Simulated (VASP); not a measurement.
# Co (P6_3/mmc) in VASP: single point with PBEsol

Aim: the single point of Co with PBEsol.

Program: VASP 6.6.1. These are calculated values, not measurements. Logs are shortened: lines on timing, memory, paths and dates and some standing lists are left out, and cuts for length are marked.

## 1. The cell of the first run

Symmetry: P6_3/mmc, No. 194, hexagonal system. The conventional cell has a = 2.507 Å, b = 2.507 Å, c = 4.070 Å, α = 90.00°, β = 90.00°, γ = 120.00°. Co (site symmetry -6m2) has 12 Co at 2.50 to 2.51 Å within 3.3 Å.

## 2. Single point, PBEsol, collinear spin, ferromagnetic start

INCAR

```
SYSTEM = Co
PREC     = Accurate       ! precision mode
ENCUT    = 600            ! plane-wave cutoff, eV
EDIFF    = 1E-6           ! SCF threshold, eV
ISMEAR   = 1              ! smearing method
SIGMA    = 0.1            ! smearing width, eV
LREAL    = .False.        ! projectors in reciprocal space
LASPH    = .True.         ! aspherical terms in the spheres
NELM     = 200            ! most SCF steps
ALGO     = Normal         ! electronic algorithm
ISIF     = 2              ! what is computed and relaxed
LWAVE    = .False.        ! write WAVECAR
LCHARG   = .True.         ! write CHGCAR
ISPIN    = 2              ! spin polarisation
MAGMOM   = 1.8 1.8        ! initial moments
LORBIT   = 11             ! projections on sites
LMAXMIX  = 4              ! l up to which the mixer works
GGA      = PS             ! functional
LELF     = .True.         ! ELF
LVHAR    = .True.       
NBANDS   = 20             ! bands
GGA_COMPAT= .False.
```

KPOINTS

```
Automatic mesh
0
Gamma
  9 9 5
  0 0 0
```

POSCAR

```
Co
1.0
    2.5074000000      0.0000000000      0.0000000000
   -1.2537000000      2.1714720974      0.0000000000
    0.0000000000      0.0000000000      4.0699000000
Co
2
Direct
    0.3333330000      0.6666670000      0.2500000000
    0.6666670000      0.3333330000      0.7500000000
```

Potentials or basis: VASP PAW PBE potentials, release 64 (Co).

Started as:

```bash
$ cat potpaw_PBE.64/Co/POTCAR > POTCAR
$ mpirun -np 1 vasp_std > vasp.out
```

OUTCAR:

```text
SYSTEM = Co
   PREC = Accurate
   ENCUT = 600
   EDIFF = 1E-6
   ISMEAR = 1
   LREAL = .False.
   LASPH = .True.
   NELM = 200
   ISIF = 2
   ISPIN = 2
   LORBIT = 11
   GGA = PS

 ion  position               nearest neighbor table
   1  0.333  0.667  0.250-   2 2.50   2 2.50   2 2.50   2 2.50   2 2.50   2 2.50
   2  0.667  0.333  0.750-   1 2.50   1 2.50   1 2.50   1 2.50   1 2.50   1 2.50

  LATTYP: Found a hexagonal cell.
 ALAT       =     2.5074000000
 C/A-ratio  =     1.6231554598

  Lattice vectors:

 A1 = (   2.5074000000,   0.0000000000,   0.0000000000)
 A2 = (  -1.2537000000,   2.1714720974,   0.0000000000)
 A3 = (   0.0000000000,   0.0000000000,   4.0699000000)

Analysis of symmetry for initial positions (statically):
=====================================================================
 Subroutine PRICEL returns:
 Original cell was already a primitive cell.

 Routine SETGRP: Setting up the symmetry group for a
 hexagonal supercell.

 Subroutine GETGRP returns: Found 24 space group operations
 (whereof 12 operations were pure point group operations)
 out of a pool of 24 trial point group operations.

The static configuration has the point symmetry D_3d.
 The point group associated with its full space group is D_6h.

Analysis of symmetry for dynamics (positions and initial velocities):
=====================================================================
 Subroutine PRICEL returns:
 Original cell was already a primitive cell.

 Routine SETGRP: Setting up the symmetry group for a
 hexagonal supercell.

 Subroutine GETGRP returns: Found 24 space group operations
 (whereof 12 operations were pure point group operations)
 out of a pool of 24 trial point group operations.

The dynamic configuration has the point symmetry D_3d.
 The point group associated with its full space group is D_6h.

Analysis of structural, dynamic, and magnetic symmetry:
=====================================================================
 Subroutine PRICEL returns:
 Original cell was already a primitive cell.

 Routine SETGRP: Setting up the symmetry group for a
 hexagonal supercell.

 Subroutine GETGRP returns: Found 24 space group operations
 (whereof 12 operations were pure point group operations)
 out of a pool of 24 trial point group operations.

The overall configuration has the point symmetry D_3d.
 The point group associated with its full space group is D_6h.

 Subroutine INISYM returns: Found 24 space group operations
 (whereof 12 operations are pure point group operations),
 and found     1 'primitive' translations

----------------------------------------------------------------------------------------

                                     Primitive cell

  volume of cell :      22.1596

  direct lattice vectors                    reciprocal lattice vectors
     2.507400000  0.000000000  0.000000000     0.398819494  0.230258542  0.000000000
    -1.253700000  2.171472097  0.000000000     0.000000000  0.460517085  0.000000000
     0.000000000  0.000000000  4.069900000     0.000000000  0.000000000  0.245706283

  length of vectors
     2.507400000  2.507400000  4.069900000     0.460517085  0.460517085  0.245706283

  position of ions in fractional coordinates (direct lattice)
     0.333333000  0.666667000  0.250000000
     0.666667000  0.333333000  0.750000000

  ion indices of the primitive-cell ions
   primitive index   ion index
                 1           1
                 2           2

----------------------------------------------------------------------------------------

 KPOINTS: Automatic mesh

Automatic generation of k-mesh.
 Grid dimensions read from file:
 generate k-points for:    9    9    5

 Generating k-lattice:

  Cartesian coordinates                     Fractional coordinates (reciprocal lattice)
     0.044313277  0.025584282  0.000000000     0.111111111  0.000000000  0.000000000
     0.000000000  0.051168565  0.000000000     0.000000000  0.111111111  0.000000000
     0.000000000  0.000000000  0.049141257     0.000000000  0.000000000  0.200000000

  Length of vectors
     0.051168565  0.051168565  0.049141257

  Shift w.r.t. Gamma in fractional coordinates (k-lattice)
     0.000000000  0.000000000  0.000000000

 Subroutine IBZKPT returns following result:
 ===========================================

 Found     36 irreducible k-points:

 Following reciprocal coordinates:
            Coordinates               Weight
  0.000000  0.000000  0.000000      1.000000
  0.111111  0.000000  0.000000      6.000000
  0.222222 -0.000000  0.000000      6.000000
  0.333333  0.000000  0.000000      6.000000
  0.444444 -0.000000  0.000000      6.000000
  0.111111  0.111111  0.000000      6.000000
[... 16 lines left out ...]
  0.333333  0.222222  0.200000     24.000000
  0.333333  0.333333  0.200000      4.000000
 [... further k-points ...]
   k-points           NKPTS =     36   k-points in BZ     NKDIM =     36   number of bands    NBANDS=     20
   number of dos      NEDOS =    301   number of ions     NIONS =      2
   total plane-waves  NPLWV =  14400
   dimension x,y,z NGX =    20 NGY =   20 NGZ =   36
   dimension x,y,z NGXF=    40 NGYF=   40 NGZF=   72
   ions per type =               2
   NGX,Y,Z   is equivalent  to a cutoff of  13.26, 13.26, 14.71 a.u.
   NGXF,Y,Z  is equivalent  to a cutoff of  26.52, 26.52, 29.41 a.u.
 SYSTEM =  Co
   PREC   = accura    normal or accurate (medium, high low for compatibility)
   ISTART =      0    job   : 0-new  1-cont  2-samecut
   ICHARG =      2    charge: 1-file 2-atom 10-const
   ISPIN  =      2    spin polarized calculation?
   LNONCOLLINEAR =      F non collinear calculations
   LSORBIT =      F    spin-orbit coupling
   LASPH  =      T    aspherical Exc in radial PAW
   ENCUT  =  600.0 eV  44.10 Ry    6.64 a.u.   5.01  5.01  8.13*2*pi/ulx,y,z
   NELM   =    200;   NELMIN=  2; NELMDL= -5     # of ELM steps
   EDIFF  = 0.1E-05   stopping-criterion for ELM
   LREAL  =      F    real-space projection
   EDIFFG = 0.1E-04   stopping-criterion for IOM
   NSW    =      0    number of steps for IOM
   IBRION =     -1    ionic relax: 0-MD 1-quasi-New 2-CG
   NFREE  =      0    steps in history (QN), initial steepest desc. (CG)
   ISIF   =      2    stress and relaxation
   ISYM   =      2    0-nonsym 1-usesym 2-fastsym
   POTIM  = 0.5000    time-step for ionic-motion
   TEBEG  =    0.0;   TEEND  =   0.0 temperature during run
   PSTRESS=    0.0 pullay stress
   NELECT =      18.0000    total number of electrons
   NUPDOWN=      -1.0000    fix difference up-down
   EMIN   =  10.00;   EMAX   =-10.00  energy-range for DOS
   EFERMI =   0.00;   METHOD = LEGACY
   ISMEAR =     1;   SIGMA  =   0.10  broadening in eV -4-tet -1-fermi 0-gaus
   EFERMI_NEDOS =   21; number of points for ismear=-14 and -15
   IALGO  =     38    algorithm
   IMIX   =      4    mixing-type and parameters
     AMIX     =   0.40;   BMIX     =  1.00
     AMIX_MAG =   1.60;   BMIX_MAG =  1.00
  volume/ion in A,a.u.               =      11.08        74.77
  Fermi-wavevector in a.u.,A,eV,Ry     =   1.527490  2.886538 31.745475  2.333227
  Thomas-Fermi vector in A             =   2.635379
   LORBIT       =     11    0 simple, 1 ext, 2 COOP (PROOUT), +10 PAW based schemes
   GGA     = PS    functional components
   LHFCALC =     F    Hartree Fock is set to
   AEXX    =    0.0000 exact exchange contribution
   IVDW    =     0    specifies the selected vdW correction
   LEPSILON=     F    determine dielectric tensor
   LRPA    =     F    only Hartree local field effects (RPA)
 spin polarized calculation
 Methfessel and Paxton  Order N= 1 SIGMA  =   0.10
  energy-cutoff  :      600.00
  volume of cell :       22.16
 maximum number of plane-waves:       762
 NGX is ok and might be reduce to    20

 number of electron      17.9999999 magnetization       3.0931508

 Free energy of the ion-electron system (eV)
  ---------------------------------------------------
  ext. energy  EPLUGINS =         0.00000000
  ---------------------------------------------------
  free energy    TOTEN  =       -15.39376516 eV

  energy without entropy =      -15.39187339  energy(sigma->0) =      -15.39313457

 E-fermi :   9.8096     XC(G=0): -13.4537

 val. band max:        9.8077337402   @ k =   0.3333   0.3333   0.4000
 cond. band min:       9.8150079011   @ k =   0.1111   0.0000   0.2000
 fundamental gap:      0.0072741609
 Fermi energy:         9.8096452911

 spin component 1

 k-point     1 :       0.0000    0.0000    0.0000
  band No.  band energies     occupation
      1       0.9420      1.00000
      2       4.7548      1.00000
      3       7.2316      1.00000
      4       7.2746      1.00000
      5       7.2746      1.00000
      6       7.5741      1.00000
[... 12 lines left out ...]
     19      35.3352      0.00000
     20      35.3352      0.00000
[... 507 lines left out ...]
 k-point    24 :       0.3333    0.3333    0.2000
  band No.  band energies     occupation
      1       5.7321      1.00000
      2       5.9898      1.00000
      3       5.9898      1.00000
      4       6.2626      1.00000
      5       6.9685      1.00000
      6       6.9685      1.00000
[... 12 lines left out ...]
     19      27.7865      0.00000
     20      40.3000      0.00000

 [... further k-points ...]

 spin component 2

 k-point     1 :       0.0000    0.0000    0.0000
  band No.  band energies     occupation
      1       0.9674      1.00000
      2       5.6556      1.00000
      3       8.7856      1.00000
      4       8.8266      1.00000
      5       8.8266      1.00000
      6       9.1759      1.00000
[... 12 lines left out ...]
     19      35.6333      0.00000
     20      35.6333      0.00000
[... 507 lines left out ...]
 k-point    24 :       0.3333    0.3333    0.2000
  band No.  band energies     occupation
      1       6.9830      1.00000
      2       7.0878      1.00000
      3       7.0878      1.00000
      4       7.2336      1.00000
      5       8.3324      1.00000
      6       8.3324      1.00000
[... 12 lines left out ...]
     19      28.1251      0.00000
     20      40.3271      0.00000

 [... further k-points ...]
[... 5 lines left out ...]
  --------------------------------------------------------------------------------------
  -------------------------------------------------------------------------------------
  Total       -2.1532382     -2.1532382     -2.1475777      0.0000000     -0.0000000     -0.0000000
  in kB     -155.6829469   -155.6829469   -155.2736864      0.0000000     -0.0000000     -0.0000000
  external PRESSURE =    -155.5465267 kB  Pullay stress =       0.0000000 kB

 VOLUME and BASIS-vectors are now :
 -----------------------------------------------------------------------------
  energy-cutoff  :      600.00
  volume of cell :       22.16
      direct lattice vectors                 reciprocal lattice vectors
     2.507400000  0.000000000  0.000000000     0.398819494  0.230258542  0.000000000
    -1.253700000  2.171472097  0.000000000     0.000000000  0.460517085  0.000000000
     0.000000000  0.000000000  4.069900000     0.000000000  0.000000000  0.245706283

 POSITION                                       TOTAL-FORCE (eV/Angst)
 -----------------------------------------------------------------------------------
     -0.00000      1.44765      1.01747        -0.000000      0.000000      0.000000
      1.25370      0.72382      3.05242         0.000000     -0.000000      0.000000
 -----------------------------------------------------------------------------------
    total drift:                               -0.000002      0.000001     -0.000029

  FREE ENERGIE OF THE ION-ELECTRON SYSTEM (eV)
  ---------------------------------------------------
  free  energy   TOTEN  =       -15.3937651553 eV

  energy  without entropy=      -15.3918733909  energy(sigma->0) =      -15.39313457

 total charge

# of ion       s       p       d       tot
------------------------------------------
    1        0.478   0.504   7.249   8.231
    2        0.478   0.504   7.249   8.231
--------------------------------------------------
tot          0.956   1.009  14.498  16.462

 magnetization (x)

# of ion       s       p       d       tot
------------------------------------------
    1       -0.017  -0.056   1.643   1.570
    2       -0.017  -0.056   1.643   1.570
--------------------------------------------------
tot         -0.033  -0.113   3.285   3.139
```

It took 77 s on 1 thread of Intel Xeon (Emerald Rapids), shared host; peak memory 0.16 GiB.

What came out:

```
Free energy                                           : -15.3938 eV
Pressure                                              : -15.6 GPa
Net moment                                            : 3.09 μB per cell
Site moments                                          : Co +1.57 μB
Valence electrons inside the program's atomic spheres : Co 8.23
```

Caveat: the cell stands under tension; the PAW data sets were made with another functional, which shifts forces and pressure a little.
